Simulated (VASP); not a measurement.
# WSe2 in VASP: notebook

The runs below take WSe2 through single point, with r2SCAN.

Everything below comes from runs of VASP 6.6.1. Logs are shortened: lines on timing, memory, paths and dates and some standing lists are left out, and cuts for length are marked.

**1. The cell of the first run**

The cell holds a slab with vacuum, 3 atoms: a = 3.314 Å, b = 3.314 Å, c = 16.659 Å, α = 90.00°, β = 90.00°, γ = 120.00°.

**2. Single point, r2SCAN (all W atoms moved -0.100 Å, as atom 1 along Cartesian [0 0 1])**

The input, POSCAR:

```
WSe2
1.0
    3.3143636060      0.0000000000      0.0000000000
   -1.6571818030      2.8703230802      0.0000000000
    0.0000000000      0.0000000000     16.6586759938
W Se
1 2
Direct
    0.0000000000      0.0000000000     -0.0060028780
    0.3333333333      0.6666666667      0.0997031696
    0.3333333333      0.6666666667      0.9002968304
```

The input, INCAR.step1:

```
SYSTEM = WSe2
ALGO = Normal
EDIFF = 1E-4
ENCUT = 520
GGA = PE
ISMEAR = 0
LASPH = .True.
LCHARG = .False.
LREAL = .False.
LWAVE = .True.
NBANDS = 20
NELM = 80
PREC = Accurate
SIGMA = 0.05
```

The input, INCAR.step2:

```
SYSTEM = WSe2
ALGO = Normal
EDIFF = 1E-7
ENCUT = 520
ISIF = 2
ISMEAR = 0
ISTART = 1
LASPH = .True.
LCHARG = .False.
LMIXTAU = .True.
LREAL = .False.
LWAVE = .False.
METAGGA = R2SCAN
NBANDS = 20
NELM = 80
PREC = Accurate
SIGMA = 0.05
```

The input, KPOINTS:

```
k-points
0
Gamma
  12 12 2
  0 0 0
```

Potentials or basis: VASP PAW PBE potentials, release 64 (W_sv, Se).

Run with:

```console
$ cat potpaw_PBE.64/W_sv/POTCAR potpaw_PBE.64/Se/POTCAR > POTCAR
$ cp INCAR.step1 INCAR
$ mpirun -np 1 vasp_std > vasp.out
$ cp INCAR.step2 INCAR
$ mpirun -np 1 vasp_std > vasp.out
```

OUTCAR:

```text
SYSTEM = WSe2
   EDIFF = 1E-7
   ENCUT = 520
   ISIF = 2
   ISMEAR = 0
   ISTART = 1
   LASPH = .True.
   LREAL = .False.
   METAGGA = R2SCAN
   NELM = 80
   PREC = Accurate

 ion  position               nearest neighbor table
   1  0.000  0.000  0.994-   3 2.47   3 2.47   3 2.47   2 2.60   2 2.60   2 2.60
   2  0.333  0.667  0.100-   1 2.60   1 2.60   1 2.60
   3  0.333  0.667  0.900-   1 2.47   1 2.47   1 2.47

  LATTYP: Found a hexagonal cell.
 ALAT       =     3.3143636060
 C/A-ratio  =     5.0262065283

  Lattice vectors:

 A1 = (   3.3143636060,   0.0000000000,   0.0000000000)
 A2 = (  -1.6571818030,   2.8703230802,   0.0000000000)
 A3 = (   0.0000000000,   0.0000000000,  16.6586759938)

Analysis of symmetry for initial positions (statically):
=====================================================================
 Subroutine PRICEL returns:
 Original cell was already a primitive cell.

 Routine SETGRP: Setting up the symmetry group for a
 hexagonal supercell.

 Subroutine GETGRP returns: Found  6 space group operations
 (whereof  6 operations were pure point group operations)
 out of a pool of 24 trial point group operations.

The static configuration has the point symmetry C_3v.

Analysis of symmetry for dynamics (positions and initial velocities):
=====================================================================
 Subroutine PRICEL returns:
 Original cell was already a primitive cell.

 Routine SETGRP: Setting up the symmetry group for a
 hexagonal supercell.

 Subroutine GETGRP returns: Found  6 space group operations
 (whereof  6 operations were pure point group operations)
 out of a pool of 24 trial point group operations.

The dynamic configuration has the point symmetry C_3v.

 Subroutine INISYM returns: Found  6 space group operations
 (whereof  6 operations are pure point group operations),
 and found     1 'primitive' translations

----------------------------------------------------------------------------------------

                                     Primitive cell

  volume of cell :     158.4789

  direct lattice vectors                    reciprocal lattice vectors
     3.314363606  0.000000000  0.000000000     0.301717047  0.174196418  0.000000000
    -1.657181803  2.870323080  0.000000000     0.000000000  0.348392837  0.000000000
     0.000000000  0.000000000 16.658675994     0.000000000  0.000000000  0.060028780

  length of vectors
     3.314363606  3.314363606 16.658675994     0.348392837  0.348392837  0.060028780

  position of ions in fractional coordinates (direct lattice)
     0.000000000  0.000000000  0.993997122
     0.333333333  0.666666667  0.099703170
     0.333333333  0.666666667  0.900296830

  ion indices of the primitive-cell ions
   primitive index   ion index
                 1           1
                 2           2
                 3           3

----------------------------------------------------------------------------------------

 KPOINTS: k-points

Automatic generation of k-mesh.
 Grid dimensions read from file:
 generate k-points for:   12   12    2

 Generating k-lattice:

  Cartesian coordinates                     Fractional coordinates (reciprocal lattice)
     0.025143087  0.014516368  0.000000000     0.083333333  0.000000000  0.000000000
     0.000000000  0.029032736  0.000000000     0.000000000  0.083333333  0.000000000
     0.000000000  0.000000000  0.030014390     0.000000000  0.000000000  0.500000000

  Length of vectors
     0.029032736  0.029032736  0.030014390

  Shift w.r.t. Gamma in fractional coordinates (k-lattice)
     0.000000000  0.000000000  0.000000000

 Subroutine IBZKPT returns following result:
 ===========================================

 Found     38 irreducible k-points:

 Following reciprocal coordinates:
            Coordinates               Weight
  0.000000  0.000000  0.000000      1.000000
  0.083333 -0.000000  0.000000      6.000000
  0.166667 -0.000000  0.000000      6.000000
  0.250000 -0.000000  0.000000      6.000000
  0.333333  0.000000  0.000000      6.000000
  0.416667 -0.000000  0.000000      6.000000
[... 16 lines left out ...]
  0.250000 -0.000000  0.500000      6.000000
  0.333333  0.000000  0.500000      6.000000
 [... further k-points ...]
   k-points           NKPTS =     38   k-points in BZ     NKDIM =     38   number of bands    NBANDS=     20
   number of dos      NEDOS =    301   number of ions     NIONS =      3
   total plane-waves  NPLWV =  98784
   dimension x,y,z NGX =    28 NGY =   28 NGZ =  126
   dimension x,y,z NGXF=    56 NGYF=   56 NGZF=  252
   ions per type =               1   2
   NGX,Y,Z   is equivalent  to a cutoff of  14.04, 14.04, 12.57 a.u.
   NGXF,Y,Z  is equivalent  to a cutoff of  28.09, 28.09, 25.15 a.u.
 SYSTEM =  WSe2
   PREC   = accura    normal or accurate (medium, high low for compatibility)
   ISTART =      1    job   : 0-new  1-cont  2-samecut
   ICHARG =      0    charge: 1-file 2-atom 10-const
   ISPIN  =      1    spin polarized calculation?
   LNONCOLLINEAR =      F non collinear calculations
   LSORBIT =      F    spin-orbit coupling
   LASPH  =      T    aspherical Exc in radial PAW
   ENCUT  =  520.0 eV  38.22 Ry    6.18 a.u.   6.16  6.16 30.97*2*pi/ulx,y,z
   NELM   =     80;   NELMIN=  2; NELMDL=  0     # of ELM steps
   EDIFF  = 0.1E-06   stopping-criterion for ELM
   LREAL  =      F    real-space projection
   EDIFFG = 0.1E-05   stopping-criterion for IOM
   NSW    =      0    number of steps for IOM
   IBRION =     -1    ionic relax: 0-MD 1-quasi-New 2-CG
   NFREE  =      0    steps in history (QN), initial steepest desc. (CG)
   ISIF   =      2    stress and relaxation
   ISYM   =      2    0-nonsym 1-usesym 2-fastsym
   POTIM  = 0.5000    time-step for ionic-motion
   TEBEG  =    0.0;   TEEND  =   0.0 temperature during run
   PSTRESS=    0.0 pullay stress
   NELECT =      26.0000    total number of electrons
   NUPDOWN=      -1.0000    fix difference up-down
   EMIN   =  10.00;   EMAX   =-10.00  energy-range for DOS
   EFERMI =   0.00;   METHOD = LEGACY
   ISMEAR =     0;   SIGMA  =   0.05  broadening in eV -4-tet -1-fermi 0-gaus
   EFERMI_NEDOS =   21; number of points for ismear=-14 and -15
   IALGO  =     38    algorithm
   IMIX   =      4    mixing-type and parameters
     AMIX     =   0.40;   BMIX     =  1.00
     AMIX_MAG =   1.60;   BMIX_MAG =  1.00
  volume/ion in A,a.u.               =      52.83       356.49
  Fermi-wavevector in a.u.,A,eV,Ry     =   0.896208  1.693588 10.928046  0.803189
  Thomas-Fermi vector in A             =   2.018637
   LORBIT       =      0    0 simple, 1 ext, 2 COOP (PROOUT), +10 PAW based schemes
   METAGGA = R2SCAN    functional components
   LHFCALC =     F    Hartree Fock is set to
   AEXX    =    0.0000 exact exchange contribution
   IVDW    =     0    specifies the selected vdW correction
   LEPSILON=     F    determine dielectric tensor
   LRPA    =     F    only Hartree local field effects (RPA)
 non-spin polarized calculation
 Gauss-broadening in eV      SIGMA  =   0.05
  energy-cutoff  :      520.00
  volume of cell :      158.48
 maximum number of plane-waves:      4298
 NGX is ok and might be reduce to    28

 number of electron      26.0000001 magnetization

 Free energy of the ion-electron system (eV)
  ---------------------------------------------------
  ext. energy  EPLUGINS =         0.00000000
  ---------------------------------------------------
  free energy    TOTEN  =       -81.60172606 eV

  energy without entropy =      -81.60172606  energy(sigma->0) =      -81.60172606

 E-fermi :  -0.8170     XC(G=0):  -4.8314

 val. band max:       -1.1306424855   @ k =   0.3333   0.3333   0.0000
 cond. band min:       0.5164276660   @ k =   0.3333   0.3333   0.5000
 fundamental gap:      1.6470701514
 Fermi energy:        -0.8170181281

 k-point     1 :       0.0000    0.0000    0.0000
  band No.  band energies     occupation
      1     -77.0814      2.00000
      2     -40.6650      2.00000
      3     -40.5636      2.00000
      4     -40.5636      2.00000
      5     -16.5023      2.00000
      6     -15.0960      2.00000
[... 12 lines left out ...]
     19       4.5313      0.00000
     20       4.5898      0.00000

 k-point     2 :       0.0833   -0.0000    0.0000
  band No.  band energies     occupation
      1     -77.0806      2.00000
      2     -40.6619      2.00000
      3     -40.5794      2.00000
      4     -40.5673      2.00000
      5     -16.3967      2.00000
      6     -15.0431      2.00000
[... 12 lines left out ...]
     19       4.6781      0.00000
     20       4.9320      0.00000

 k-point     3 :       0.1667   -0.0000    0.0000
  band No.  band energies     occupation
      1     -77.0787      2.00000
      2     -40.6539      2.00000
      3     -40.6222      2.00000
      4     -40.5774      2.00000
      5     -16.0954      2.00000
      6     -14.8915      2.00000
[... 12 lines left out ...]
     19       5.0656      0.00000
     20       5.6185      0.00000

 k-point     4 :       0.2500   -0.0000    0.0000
  band No.  band energies     occupation
      1     -77.0760      2.00000
      2     -40.6817      2.00000
      3     -40.6413      2.00000
      4     -40.5912      2.00000
      5     -15.6471      2.00000
      6     -14.6638      2.00000
[... 12 lines left out ...]
     19       5.6503      0.00000
     20       6.0959      0.00000

 k-point     5 :       0.3333    0.0000    0.0000
  band No.  band energies     occupation
      1     -77.0733      2.00000
      2     -40.7392      2.00000
      3     -40.6301      2.00000
      4     -40.6049      2.00000
      5     -15.1442      2.00000
      6     -14.4010      2.00000
[... 12 lines left out ...]
     19       5.9580      0.00000
     20       6.3033      0.00000
[... 353 lines left out ...]
      6     -15.0431      2.00000
[... 12 lines left out ...]
     19       4.3261      0.00000
     20       5.3251      0.00000

 k-point    22 :       0.1667   -0.0000    0.5000
  band No.  band energies     occupation
      1     -77.0787      2.00000
      2     -40.6539      2.00000
      3     -40.6222      2.00000
      4     -40.5774      2.00000
      5     -16.0954      2.00000
      6     -14.8915      2.00000
[... 12 lines left out ...]
     19       4.7799      0.00000
     20       6.1682      0.00000

 k-point    23 :       0.2500   -0.0000    0.5000
  band No.  band energies     occupation
      1     -77.0760      2.00000
      2     -40.6817      2.00000
      3     -40.6413      2.00000
      4     -40.5912      2.00000
      5     -15.6471      2.00000
      6     -14.6638      2.00000
[... 12 lines left out ...]
     19       5.3181      0.00000
     20       6.5538      0.00000

 k-point    24 :       0.3333    0.0000    0.5000
  band No.  band energies     occupation
      1     -77.0733      2.00000
      2     -40.7392      2.00000
      3     -40.6301      2.00000
      4     -40.6049      2.00000
      5     -15.1442      2.00000
      6     -14.4010      2.00000
[... 12 lines left out ...]
     19       6.0629      0.00000
     20       6.0884      0.00000

 [... further k-points ...]

------------------------ aborting loop because EDIFF is reached ----------------------------------------

  FORCE on cell =-STRESS in cart. coord.  units (eV):
  Direction    XX          YY          ZZ          XY          YZ          ZX
  --------------------------------------------------------------------------------------
  -------------------------------------------------------------------------------------
  Total        0.4695378      0.4695378      0.4005983      0.0000000      0.0000000     -0.0000000
  in kB        4.7468957      4.7468957      4.0499368      0.0000000      0.0000000     -0.0000000
  external PRESSURE =       4.5145761 kB  Pullay stress =       0.0000000 kB

 VOLUME and BASIS-vectors are now :
 -----------------------------------------------------------------------------
  energy-cutoff  :      520.00
  volume of cell :      158.48
      direct lattice vectors                 reciprocal lattice vectors
     3.314363606  0.000000000  0.000000000     0.301717047  0.174196418  0.000000000
    -1.657181803  2.870323080  0.000000000     0.000000000  0.348392837  0.000000000
     0.000000000  0.000000000 16.658675994     0.000000000  0.000000000  0.060028780

 POSITION                                       TOTAL-FORCE (eV/Angst)
 -----------------------------------------------------------------------------------
      0.00000      0.00000     16.55868         0.000000      0.000000      2.971984
     -0.00000      1.91355      1.66092         0.000000      0.000000     -1.272867
     -0.00000      1.91355     14.99775        -0.000000     -0.000000     -1.699117
 -----------------------------------------------------------------------------------
    total drift:                               -0.000000      0.000000     -0.000003

  FREE ENERGIE OF THE ION-ELECTRON SYSTEM (eV)
  ---------------------------------------------------
  free  energy   TOTEN  =       -81.6017260606 eV

  energy  without entropy=      -81.6017260606  energy(sigma->0) =      -81.60172606
```

Wall time 24 min (1 thread of Oxide Virtual Turin-like, shared host); peak memory 0.38 GiB.

Results:

```
Free energy            : -81.6017 eV
Largest force          : 2.972 eV/Å
Band gap on the k mesh : 1.65 eV
```

Forces on the atoms (eV/Å):
```
W    0.000  0.000  2.972
Se   0.000  0.000 -1.273
Se   0.000  0.000 -1.699
```

Levels at points of the mesh, in eV from the valence-band top:
```
           k point  band 11  band 12  band 13  band 14  band 15  band 16
(0.00, 0.00, 0.00)    -1.23    -1.23    -0.07     2.91     2.91     3.59
(0.50, 0.00, 0.00)    -2.18    -1.00    -0.94     2.52     2.90     3.99
(0.00, 0.00, 0.50)    -1.23    -1.23    -0.07     2.91     2.91     3.59
(0.50, 0.00, 0.50)    -2.18    -1.00    -0.94     2.52     2.90     3.99
```

Caveat: the cell differs from its parent crystal (all W atoms moved -0.100 Å, as atom 1 along Cartesian [0 0 1]); there is no dipole correction, which matters where the two faces differ; the PAW data sets were made with another functional, which shifts forces and pressure a little; spin-orbit coupling is left out, which moves the levels of the heavy elements.

**3. Single point, r2SCAN (all W atoms moved +0.075 Å, as atom 1 along Cartesian [0 0 1])**

Edit POSCAR of step 2 so:

```diff
@@ -8,3 +8,3 @@
 Direct
-    0.0000000000      0.0000000000     -0.0060028780
+    0.0000000000      0.0000000000      0.0045021585
     0.3333333333      0.6666666667      0.0997031696
```

The input, INCAR.step1:

```
SYSTEM = WSe2
PREC = Accurate
ENCUT = 520
ISMEAR = 0
SIGMA = 0.05
LREAL = .False.
LASPH = .True.
NELM = 80
NBANDS = 20
GGA = PE
ALGO = Normal
EDIFF = 1E-4
LWAVE = .True.
LCHARG = .False.
```

The input, INCAR.step2:

```
SYSTEM = WSe2
PREC = Accurate
ENCUT = 520
EDIFF = 1E-6
ISMEAR = 0
SIGMA = 0.05
LREAL = .False.
LASPH = .True.
NELM = 80
ALGO = Normal
ISIF = 2
LWAVE = .False.
LCHARG = .False.
METAGGA = R2SCAN
LMIXTAU = .True.
NBANDS = 20
ISTART = 1
```

The input, KPOINTS:

```
Automatic mesh
0
Gamma
  12 12 2
  0 0 0
```

Potentials or basis: VASP PAW PBE potentials, release 64 (W_sv, Se).

Run with:

```console
$ cat potpaw_PBE.64/W_sv/POTCAR potpaw_PBE.64/Se/POTCAR > POTCAR
$ cp INCAR.step1 INCAR
$ mpirun -np 1 vasp_std > vasp.out
$ cp INCAR.step2 INCAR
$ mpirun -np 1 vasp_std > vasp.out
```

Wall time 17 min (1 thread of Oxide Virtual Turin-like, shared host); peak memory 0.38 GiB.

The run converged. Its results:

| Property | Result |
| --- | --- |
| Free energy | -81.6668 eV |
| Largest force | 2.233 eV/Å |
| Band gap on the k mesh | 1.65 eV |

Forces in eV/Å, atoms in the order of the input:
```
W    0.000  0.000 -2.233
Se   0.000  0.000  1.256
Se   0.000  0.000  0.977
```

Levels at points of the mesh, in eV from the valence-band top:
| k point | band 9 | band 10 | band 11 | band 12 | band 13 | band 14 | band 15 | band 16 | band 17 | band 18 |
| --- | --- | --- | --- | --- | --- | --- | --- | --- | --- | --- |
| (0.00, 0.00, 0.00) | -2.62 | -2.25 | -1.29 | -1.29 | -0.15 | 2.96 | 2.96 | 3.48 | 3.48 | 4.88 |
| (0.50, 0.00, 0.00) | -4.35 | -3.21 | -2.20 | -1.04 | -0.98 | 2.51 | 2.90 | 4.02 | 4.68 | 4.89 |
| (0.00, 0.00, 0.50) | -2.62 | -2.25 | -1.29 | -1.29 | -0.15 | 2.96 | 2.96 | 3.48 | 3.48 | 4.97 |
| (0.50, 0.00, 0.50) | -4.35 | -3.21 | -2.20 | -1.04 | -0.98 | 2.51 | 2.90 | 4.02 | 4.68 | 4.89 |

Caveat: the cell differs from its parent crystal (all W atoms moved +0.075 Å, as atom 1 along Cartesian [0 0 1]); there is no dipole correction, which matters where the two faces differ; the PAW data sets were made with another functional, which shifts forces and pressure a little; spin-orbit coupling is left out, which moves the levels of the heavy elements.

**4. Single point, r2SCAN (all W atoms moved -0.050 Å, as atom 1 along Cartesian [0 0 1])**

Edit POSCAR of step 3 so:

```diff
@@ -8,3 +8,3 @@
 Direct
-    0.0000000000      0.0000000000      0.0045021585
+    0.0000000000      0.0000000000     -0.0030014390
     0.3333333333      0.6666666667      0.0997031696
```

The input, INCAR.step1:

```
SYSTEM = WSe2
PREC     = Accurate       ! precision mode
ENCUT    = 520            ! plane-wave cutoff, eV
ISMEAR   = 0              ! smearing method
SIGMA    = 0.05           ! smearing width, eV
LREAL    = .FALSE.        ! projectors in reciprocal space
LASPH    = .TRUE.         ! aspherical terms in the spheres
NELM     = 60             ! most SCF steps
NBANDS   = 20             ! bands
GGA      = PE             ! functional
ALGO     = Normal         ! electronic algorithm
EDIFF    = 1E-4           ! SCF threshold, eV
LWAVE    = .TRUE.         ! write WAVECAR
LCHARG   = .FALSE.        ! write CHGCAR
```

The input, INCAR.step2:

```
SYSTEM = WSe2
PREC     = Accurate       ! precision mode
ENCUT    = 520            ! plane-wave cutoff, eV
EDIFF    = 1E-6           ! SCF threshold, eV
ISMEAR   = 0              ! smearing method
SIGMA    = 0.05           ! smearing width, eV
LREAL    = .FALSE.        ! projectors in reciprocal space
LASPH    = .TRUE.         ! aspherical terms in the spheres
NELM     = 60             ! most SCF steps
ALGO     = Normal         ! electronic algorithm
ISIF     = 2              ! what is computed and relaxed
LWAVE    = .FALSE.        ! write WAVECAR
LCHARG   = .FALSE.        ! write CHGCAR
METAGGA  = R2SCAN         ! meta-GGA
LMIXTAU  = .TRUE.       
NBANDS   = 20             ! bands
ISTART   = 1
```

The input, KPOINTS:

```
Automatic mesh
0
G
  12 12 2
  0 0 0
```

Run with:

```console
$ cat potpaw_PBE.64/W_sv/POTCAR potpaw_PBE.64/Se/POTCAR > POTCAR
$ cp INCAR.step1 INCAR
$ mpirun -np 1 vasp_std > vasp.out
$ cp INCAR.step2 INCAR
$ mpirun -np 1 vasp_std > vasp.out
```

Wall time 18 min (1 thread of Oxide Virtual Turin-like, shared host); peak memory 0.38 GiB.

The run converged. Its results:

```
Free energy            : -81.7133 eV
Largest force          : 1.490 eV/Å
Band gap on the k mesh : 1.64 eV
```

Forces on the atoms (eV/Å):
```
W    0.000  0.000  1.490
Se   0.000  0.000 -0.658
Se   0.000  0.000 -0.832
```

Levels at points of the mesh, in eV from the valence-band top:
| k point | band 11 | band 12 | band 13 | band 14 | band 15 | band 16 |
| --- | --- | --- | --- | --- | --- | --- |
| (0.00, 0.00, 0.00) | -1.34 | -1.34 | -0.21 | 3.01 | 3.01 | 3.38 |
| (0.50, 0.00, 0.00) | -2.22 | -1.07 | -1.00 | 2.51 | 2.90 | 4.04 |
| (0.00, 0.00, 0.50) | -1.34 | -1.34 | -0.21 | 3.01 | 3.01 | 3.38 |
| (0.50, 0.00, 0.50) | -2.22 | -1.07 | -1.00 | 2.51 | 2.90 | 4.04 |

Caveat: the cell differs from its parent crystal (all W atoms moved -0.050 Å, as atom 1 along Cartesian [0 0 1]); there is no dipole correction, which matters where the two faces differ; the PAW data sets were made with another functional, which shifts forces and pressure a little; spin-orbit coupling is left out, which moves the levels of the heavy elements.

(Continued in part 2 of 2.)
